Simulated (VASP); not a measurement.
BeS: elastic constants with r2SCAN

Crystal: BeS.

```
Be S
1.0
     0.00000    2.40354    2.40354
     2.40354    0.00000    2.40354
     2.40354    2.40354    0.00000
Be S
1 1
Direct
  0.00000 0.00000 0.00000
  0.75000 0.75000 0.75000
```

```json
{
  "Program": "VASP 6.6.1",
  "Task": "elastic constants",
  "Functional": "r2SCAN",
  "Potentials or basis": "VASP PAW PBE potentials, release 64 (Be, S)",
  "Cutoff": "600 eV",
  "k mesh": "8 × 8 × 8",
  "Occupations": "gaussian, width 0.01 eV",
  "Spin": "no spin polarisation",
  "Dipole correction": "no",
  "Ions in elastic constants": "relaxed",
  "Further INCAR settings": "ALGO = Normal; EDIFF = 1e-08; NBANDS = 11; IBRION = 6; POTIM = 0.015; NSW = 1; ISIF = 3"
}
```

```json
{
  "Elastic constants C11, C12, C44": "181, 79, 93 GPa",
  "Voigt bulk modulus": "113 GPa",
  "Highest phonon frequency at Γ, LO-TO splitting left out": "589 cm⁻¹"
}
```

Phonon frequencies in cm⁻¹ (negative: imaginary):
```
              q point        frequencies
(0.000, 0.000, 0.000)  0 0 0 589 589 589
```

Elastic tensor in Voigt notation (GPa, in the Cartesian axes of the cell as first typed):
```
181  79  79   0   0   0
 79 181  79   0   0   0
 79  79 181   0   0   0
  0   0   0  93   0   0
  0   0   0   0  93   0
  0   0   0   0   0  93
```

Clamped-ion elastic tensor (GPa):
```
181  79  79   0   0   0
 79 181  79   0   0   0
 79  79 181   0   0   0
  0   0   0 109   0   0
  0   0   0   0 109   0
  0   0   0   0   0 109
```

Wall time 18 min on 1 thread of Intel(R) Xeon(R) 6975P-C (Granite Rapids), with other jobs on the host, peak memory 0.24 GiB.

Note on the elastic constants: the cell is under a pressure of 4.3 GPa, the mean of the first three numbers on the first "in kB" line of OUTCAR. VASP's IBRION = 6 tables leave the pressure out of the nine constants of the upper-left block (C11, C12, …, C33). This is a convention, and it matters only for a stressed cell: the moduli and the test of stability need the slopes of stress against strain, which include it. So 4.3 GPa was added to those nine, and the others, such as C44, are unchanged. That makes C11 181 GPa in place of 176, and the Voigt bulk modulus 113 GPa in place of 108.

Caveat: the cell is under stress, which shifts elastic constants; the PAW data sets were made with another functional, which shifts forces and pressure a little.
